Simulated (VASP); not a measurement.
# RaSe (F-43m) in VASP: notebook

RaSe is run at these levels: PBE, r2SCAN; tasks: single point.

Everything below comes from runs of VASP 6.6.1. Logs are shortened: lines on timing, memory, paths and dates and some standing lists are left out, and cuts for length are marked.

## Step 1: The cell of the first run

Symmetry: F-43m, No. 216, cubic system. Conventional cell: a = 7.756 Å, b = 7.756 Å, c = 7.756 Å, α = 90.00°, β = 90.00°, γ = 90.00°. Ra (site symmetry -43m) has 4 Se at 3.36 Å within 4.4 Å. Within 4.4 Å of Se (site symmetry -43m) lie 4 Ra at 3.36 Å.

## Step 2: Single point, PBE

File INCAR:

```
  PREC = Accurate
  ENCUT = 520
  EDIFF = 1E-7
  ISMEAR = 0
  SIGMA = 0.05
  LREAL = False
  LASPH = True
  NELM = 100
  ALGO = Fast
  ISIF = 2
  LWAVE = False
  LCHARG = False
  GGA = PE
  NBANDS = 15
```

File KPOINTS:

```
regular mesh
0
Gamma
  4 4 4
```

File POSCAR:

```
RaSe
1.0
    0.0000000000      3.8777888768      3.8777888768
    3.8777888768      0.0000000000      3.8777888768
    3.8777888768      3.8777888768      0.0000000000
Ra Se
1 1
Direct
    0.0000000000      0.0000000000      0.0000000000
    0.2500000000      0.2500000000      0.2500000000
```

Potentials or basis: VASP PAW PBE potentials, release 64 (Ra_sv, Se).

On the command line:

```sh
cat potpaw_PBE.64/Ra_sv/POTCAR potpaw_PBE.64/Se/POTCAR > POTCAR
mpirun -np 1 vasp_std > vasp.out
```

OUTCAR:

```text
PREC = Accurate
   ENCUT = 520
   EDIFF = 1E-7
   ISMEAR = 0
   LREAL = False
   LASPH = True
   NELM = 100
   ISIF = 2
   GGA = PE

 ion  position               nearest neighbor table
   1  0.000  0.000  0.000-
   2  0.250  0.250  0.250-

  LATTYP: Found a face centered cubic cell.
 ALAT       =     7.7555777536

  Lattice vectors:

 A1 = (   0.0000000000,   3.8777888768,   3.8777888768)
 A2 = (   3.8777888768,   0.0000000000,   3.8777888768)
 A3 = (   3.8777888768,   3.8777888768,   0.0000000000)

Analysis of symmetry for initial positions (statically):
=====================================================================
 Subroutine PRICEL returns:
 Original cell was already a primitive cell.

 Routine SETGRP: Setting up the symmetry group for a
 face centered cubic supercell.

 Subroutine GETGRP returns: Found 24 space group operations
 (whereof 24 operations were pure point group operations)
 out of a pool of 48 trial point group operations.

The static configuration has the point symmetry T_d .

Analysis of symmetry for dynamics (positions and initial velocities):
=====================================================================
 Subroutine PRICEL returns:
 Original cell was already a primitive cell.

 Routine SETGRP: Setting up the symmetry group for a
 face centered cubic supercell.

 Subroutine GETGRP returns: Found 24 space group operations
 (whereof 24 operations were pure point group operations)
 out of a pool of 48 trial point group operations.

The dynamic configuration has the point symmetry T_d .

 Subroutine INISYM returns: Found 24 space group operations
 (whereof 24 operations are pure point group operations),
 and found     1 'primitive' translations

----------------------------------------------------------------------------------------

                                     Primitive cell

  volume of cell :     116.6225

  direct lattice vectors                    reciprocal lattice vectors
     0.000000000  3.877788877  3.877788877    -0.128939459  0.128939459  0.128939459
     3.877788877  0.000000000  3.877788877     0.128939459 -0.128939459  0.128939459
     3.877788877  3.877788877  0.000000000     0.128939459  0.128939459 -0.128939459

  length of vectors
     5.484021622  5.484021622  5.484021622     0.223329694  0.223329694  0.223329694

  position of ions in fractional coordinates (direct lattice)
     0.000000000  0.000000000  0.000000000
     0.250000000  0.250000000  0.250000000

  ion indices of the primitive-cell ions
   primitive index   ion index
                 1           1
                 2           2

----------------------------------------------------------------------------------------

 KPOINTS: regular mesh

Automatic generation of k-mesh.
 Grid dimensions read from file:
 generate k-points for:    4    4    4

 Generating k-lattice:

  Cartesian coordinates                     Fractional coordinates (reciprocal lattice)
    -0.032234865  0.032234865  0.032234865     0.250000000  0.000000000  0.000000000
     0.032234865 -0.032234865  0.032234865     0.000000000  0.250000000  0.000000000
     0.032234865  0.032234865 -0.032234865     0.000000000  0.000000000  0.250000000

  Length of vectors
     0.055832424  0.055832424  0.055832424

  Shift w.r.t. Gamma in fractional coordinates (k-lattice)
     0.000000000  0.000000000  0.000000000

 Subroutine IBZKPT returns following result:
 ===========================================

 Found      8 irreducible k-points:

 Following reciprocal coordinates:
            Coordinates               Weight
  0.000000  0.000000  0.000000      1.000000
  0.250000  0.000000  0.000000      8.000000
  0.500000  0.000000  0.000000      4.000000
  0.250000  0.250000  0.000000      6.000000
  0.500000  0.250000  0.000000     24.000000
 -0.250000  0.250000  0.000000     12.000000
  0.500000  0.500000  0.000000      3.000000
 -0.250000  0.500000  0.250000      6.000000
   k-points           NKPTS =      8   k-points in BZ     NKDIM =      8   number of bands    NBANDS=     15
   number of dos      NEDOS =    301   number of ions     NIONS =      2
   total plane-waves  NPLWV =  74088
   dimension x,y,z NGX =    42 NGY =   42 NGZ =   42
   dimension x,y,z NGXF=    84 NGYF=   84 NGZF=   84
   ions per type =               1   1
   NGX,Y,Z   is equivalent  to a cutoff of  12.73, 12.73, 12.73 a.u.
   NGXF,Y,Z  is equivalent  to a cutoff of  25.46, 25.46, 25.46 a.u.
 SYSTEM =  unknown system
   PREC   = accura    normal or accurate (medium, high low for compatibility)
   ISTART =      0    job   : 0-new  1-cont  2-samecut
   ICHARG =      2    charge: 1-file 2-atom 10-const
   ISPIN  =      1    spin polarized calculation?
   LNONCOLLINEAR =      F non collinear calculations
   LSORBIT =      F    spin-orbit coupling
   LASPH  =      T    aspherical Exc in radial PAW
   ENCUT  =  520.0 eV  38.22 Ry    6.18 a.u.  10.20 10.20 10.20*2*pi/ulx,y,z
   NELM   =    100;   NELMIN=  2; NELMDL= -5     # of ELM steps
   EDIFF  = 0.1E-06   stopping-criterion for ELM
   LREAL  =      F    real-space projection
   EDIFFG = 0.1E-05   stopping-criterion for IOM
   NSW    =      0    number of steps for IOM
   IBRION =     -1    ionic relax: 0-MD 1-quasi-New 2-CG
   NFREE  =      0    steps in history (QN), initial steepest desc. (CG)
   ISIF   =      2    stress and relaxation
   ISYM   =      2    0-nonsym 1-usesym 2-fastsym
   POTIM  = 0.5000    time-step for ionic-motion
   TEBEG  =    0.0;   TEEND  =   0.0 temperature during run
   PSTRESS=    0.0 pullay stress
   NELECT =      16.0000    total number of electrons
   NUPDOWN=      -1.0000    fix difference up-down
   EMIN   =  10.00;   EMAX   =-10.00  energy-range for DOS
   EFERMI =   0.00;   METHOD = LEGACY
   ISMEAR =     0;   SIGMA  =   0.05  broadening in eV -4-tet -1-fermi 0-gaus
   EFERMI_NEDOS =   21; number of points for ismear=-14 and -15
   IALGO  =     68    algorithm
   IMIX   =      4    mixing-type and parameters
     AMIX     =   0.40;   BMIX     =  1.00
     AMIX_MAG =   1.60;   BMIX_MAG =  1.00
  volume/ion in A,a.u.               =      58.31       393.50
  Fermi-wavevector in a.u.,A,eV,Ry     =   0.844346  1.595583  9.699877  0.712921
  Thomas-Fermi vector in A             =   1.959360
   LORBIT       =      0    0 simple, 1 ext, 2 COOP (PROOUT), +10 PAW based schemes
   GGA     = PE    functional components
   LHFCALC =     F    Hartree Fock is set to
   AEXX    =    0.0000 exact exchange contribution
   IVDW    =     0    specifies the selected vdW correction
   LEPSILON=     F    determine dielectric tensor
   LRPA    =     F    only Hartree local field effects (RPA)
 non-spin polarized calculation
 RMM-DIIS sequential band-by-band and
 Gauss-broadening in eV      SIGMA  =   0.05
  energy-cutoff  :      520.00
  volume of cell :      116.62
 maximum number of plane-waves:      3156
 NGX is ok and might be reduce to    42
   NGX = 21   NGY = 21   NGZ = 21

 number of electron      15.9999998 magnetization

 Free energy of the ion-electron system (eV)
  ---------------------------------------------------
  ext. energy  EPLUGINS =         0.00000000
  ---------------------------------------------------
  free energy    TOTEN  =        -8.17408897 eV

  energy without entropy =       -8.17408897  energy(sigma->0) =       -8.17408897

 E-fermi :   0.0794     XC(G=0):  -6.6536

 val. band max:       -0.1425018689   @ k =  -0.2500   0.5000   0.2500
 cond. band min:       1.7454649202   @ k =   0.0000   0.0000   0.0000
 fundamental gap:      1.8879667891
 Fermi energy:         0.0793530480

 k-point     1 :       0.0000    0.0000    0.0000
  band No.  band energies     occupation
      1     -28.8633      2.00000
      2     -10.5694      2.00000
      3     -10.5694      2.00000
      4     -10.5694      2.00000
      5     -10.3763      2.00000
      6      -0.6244      2.00000
      7      -0.6244      2.00000
      8      -0.6244      2.00000
      9       1.7455      0.00000
     10       4.7138      0.00000
     11       4.7138      0.00000
     12       6.0648      0.00000
     13       6.0648      0.00000
     14       6.0648      0.00000
     15       8.4379      0.00000

 k-point     2 :       0.2500    0.0000    0.0000
  band No.  band energies     occupation
      1     -28.8620      2.00000
      2     -11.0317      2.00000
      3     -10.5819      2.00000
      4     -10.5819      2.00000
      5      -9.8932      2.00000
      6      -0.8097      2.00000
      7      -0.5251      2.00000
      8      -0.5251      2.00000
      9       2.8174      0.00000
     10       4.4655      0.00000
     11       4.4655      0.00000
     12       5.5114      0.00000
     13       6.3571      0.00000
     14       6.6122      0.00000
     15       6.6122      0.00000

 k-point     3 :       0.5000    0.0000    0.0000
  band No.  band energies     occupation
      1     -28.8606      2.00000
      2     -11.2483      2.00000
      3     -10.5943      2.00000
      4     -10.5943      2.00000
      5      -9.6601      2.00000
      6      -0.7903      2.00000
      7      -0.4330      2.00000
      8      -0.4330      2.00000
      9       3.8249      0.00000
     10       4.2259      0.00000
     11       4.7569      0.00000
     12       4.7569      0.00000
     13       5.7805      0.00000
     14       5.7805      0.00000
     15       7.1168      0.00000
[... 55 lines left out ...]
 k-point     7 :       0.5000    0.5000    0.0000
  band No.  band energies     occupation
      1     -28.8597      2.00000
      2     -11.3354      2.00000
      3     -10.6302      2.00000
      4     -10.6302      2.00000
      5      -9.5004      2.00000
      6      -1.1361      2.00000
      7      -0.1485      2.00000
      8      -0.1485      2.00000
      9       3.1375      0.00000
     10       4.0127      0.00000
     11       5.7363      0.00000
     12       5.7363      0.00000
     13       5.8613      0.00000
     14       6.4102      0.00000
     15       6.9902      0.00000

 k-point     8 :      -0.2500    0.5000    0.2500
  band No.  band energies     occupation
      1     -28.8598      2.00000
      2     -11.3214      2.00000
      3     -10.6581      2.00000
      4     -10.6312      2.00000
      5      -9.4853      2.00000
      6      -0.8322      2.00000
      7      -0.5126      2.00000
      8      -0.1425      2.00000
      9       3.1351      0.00000
     10       3.9732      0.00000
     11       5.3582      0.00000
     12       5.6443      0.00000
     13       6.3302      0.00000
     14       6.7581      0.00000
     15       6.8449      0.00000

------------------------ aborting loop because EDIFF is reached ----------------------------------------

  FORCE on cell =-STRESS in cart. coord.  units (eV):
  Direction    XX          YY          ZZ          XY          YZ          ZX
  --------------------------------------------------------------------------------------
  -------------------------------------------------------------------------------------
  Total       -1.1698798     -1.1698798     -1.1698798      0.0000000     -0.0000000      0.0000000
  in kB      -16.0719788    -16.0719788    -16.0719788      0.0000000     -0.0000000      0.0000000
  external PRESSURE =     -16.0719788 kB  Pullay stress =       0.0000000 kB

 VOLUME and BASIS-vectors are now :
 -----------------------------------------------------------------------------
  energy-cutoff  :      520.00
  volume of cell :      116.62
      direct lattice vectors                 reciprocal lattice vectors
     0.000000000  3.877788877  3.877788877    -0.128939459  0.128939459  0.128939459
     3.877788877  0.000000000  3.877788877     0.128939459 -0.128939459  0.128939459
     3.877788877  3.877788877  0.000000000     0.128939459  0.128939459 -0.128939459

 POSITION                                       TOTAL-FORCE (eV/Angst)
 -----------------------------------------------------------------------------------
      0.00000      0.00000      0.00000         0.000000      0.000000      0.000000
      1.93889      1.93889      1.93889        -0.000000     -0.000000     -0.000000
 -----------------------------------------------------------------------------------
    total drift:                                0.000000      0.000000      0.000000

  FREE ENERGIE OF THE ION-ELECTRON SYSTEM (eV)
  ---------------------------------------------------
  free  energy   TOTEN  =        -8.1740889678 eV

  energy  without entropy=       -8.1740889678  energy(sigma->0) =       -8.17408897
```

It took 57 s on 1 thread of Intel Xeon Platinum 8375C at 2.90GHz (Ice Lake), shared host; peak memory 0.26 GiB.

Results:

- Free energy: -8.1741 eV
- Pressure: -1.6 GPa
- Band gap on the k mesh: 1.89 eV (least direct gap 2.37 eV)

Caveat: spin-orbit coupling is left out, which moves the levels of the heavy elements. A k mesh can miss the band edges.

## Step 3: Single point, r2SCAN

This run uses another cell than the first one, of 53.13 Å³/atom.

File POSCAR:

```
RaSe
1.0
    0.0000000000      3.7594066820      3.7594066820
    3.7594066820      0.0000000000      3.7594066820
    3.7594066820      3.7594066820      0.0000000000
Ra Se
1 1
Direct
    0.0000000000      0.0000000000      0.0000000000
    0.2500000000      0.2500000000      0.2500000000
```

File INCAR.step1:

```
SYSTEM = RaSe
PREC = Accurate
ENCUT = 520
ISMEAR = 0
SIGMA = 0.05
LREAL = .False.
LASPH = .True.
NELM = 100
NBANDS = 15
GGA = PE
ALGO = Normal
EDIFF = 1E-4
LWAVE = .True.
LCHARG = .False.
```

File INCAR.step2:

```
SYSTEM = RaSe
PREC = Accurate
ENCUT = 520
EDIFF = 1E-7
ISMEAR = 0
SIGMA = 0.05
LREAL = .False.
LASPH = .True.
NELM = 100
ALGO = Normal
ISIF = 2
LWAVE = .False.
LCHARG = .False.
METAGGA = R2SCAN
LMIXTAU = .True.
NBANDS = 15
ISTART = 1
```

File KPOINTS:

```
regular mesh
0
Gamma
  6 6 6
  0 0 0
```

Potentials or basis: VASP PAW PBE potentials, release 64 (Ra_sv, Se).

On the command line:

```sh
cat potpaw_PBE.64/Ra_sv/POTCAR potpaw_PBE.64/Se/POTCAR > POTCAR
cp INCAR.step1 INCAR
mpirun -np 1 vasp_std > vasp.out
cp INCAR.step2 INCAR
mpirun -np 1 vasp_std > vasp.out
```

It took 3.8 min on 1 thread of Intel Xeon Platinum 8375C at 2.90GHz (Ice Lake), shared host; peak memory 0.28 GiB.

The run converged. Its results:

```yaml
Free_energy: -82.6696 eV
Pressure: 0.0 GPa
Band_gap_on_the_k_mesh: 2.32 eV (least direct gap 2.94 eV)
```

Levels at points of the mesh, in eV from the valence-band top:
| k point | band 4 | band 5 | band 6 | band 7 | band 8 | band 9 | band 10 | band 11 | band 12 | band 13 |
| --- | --- | --- | --- | --- | --- | --- | --- | --- | --- | --- |
| (0.00, 0.00, 0.00) | -10.47 | -10.47 | -0.62 | -0.62 | -0.62 | 2.32 | 5.53 | 5.53 | 6.91 | 6.91 |
| (0.50, 0.00, 0.00) | -10.51 | -9.59 | -0.69 | -0.38 | -0.38 | 4.41 | 4.95 | 5.54 | 5.54 | 6.74 |
| (0.50, 0.50, 0.00) | -10.57 | -9.37 | -1.15 | 0.00 | 0.00 | 3.56 | 4.69 | 6.69 | 6.69 | 6.95 |

Caveat: the PAW data sets were made with another functional, which shifts forces and pressure a little; spin-orbit coupling is left out, which moves the levels of the heavy elements. A k mesh can miss the band edges.
